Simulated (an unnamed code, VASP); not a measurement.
## BaHgI4: VASP beside the unnamed code

```
Ba Hg I
1.0
     0.32246   -4.98612   -0.39632
    -7.47779    0.51113   -0.19052
    -0.18342   -0.68224   -8.76613
Ba Hg I
1 1 4
Direct
  0.48804 0.97023 0.50956
  0.03133 0.04720 0.05210
  0.90327 0.70212 0.63707
  0.39461 0.24533 0.83001
  0.59686 0.78736 0.13843
  0.08588 0.24776 0.33283
```

Change from the starting cell: cell x1, atoms moved at random (sigma 0.15 Å) and cell strained at random (1.5 %), then relaxed without symmetry.

Alike in both runs: functional PBE; k mesh 4 × 2 × 2; occupations gaussian, width 0.1 eV; no spin polarisation.

The unnamed code relaxed the structure, and its values are those at the end. VASP's run is a single point on that final structure, the one shown.

|  | VASP | unnamed code |
| --- | --- | --- |
| version | VASP 6.6.1 | unnamed code |
| potentials or method | VASP PAW PBE potentials, release 64 (Ba_sv, Hg, I) | scalar-relativistic, plane waves, PAW |
| plane-wave cutoff (eV) | 520 | 420 |
| valence electrons in the cell | 50 | 98 |

The unnamed code gave:

```
gap on the k mesh at the Fermi level (eV) : 2.08
least direct gap on the mesh (eV)         : 2.12
pressure (GPa)                            : 0.1
rms of the force components (eV/Å)        : 0.006
```

Q: What did VASP give for the same quantities?

A: gap on the k mesh at the Fermi level (eV): 2.08; least direct gap on the mesh (eV): 2.11; pressure (GPa): 0.2; rms of the force components (eV/Å): 0.023.

VASP's potentials hold 50 valence electrons a cell and the unnamed code's 98, so a difference there can come from the potentials and not from the codes.

The k mesh is coarse, so the values compare programs but aren't converged. Spin-orbit coupling is off throughout.

Run times:

- unnamed code: 106 s of wall time on 4 threads of an Arm Neoverse V1, started by `dft run input.yaml --threads 4 --pin off --max-ram 10240MiB --backend cpu --events-out ev --progress --plain --runs-dir out`.

Each time is that of a single run on a shared host, so it is rough. The unnamed code's time covers its whole relaxation, of 20 steps. The unnamed code was a development build. These times show the scale of the cost.
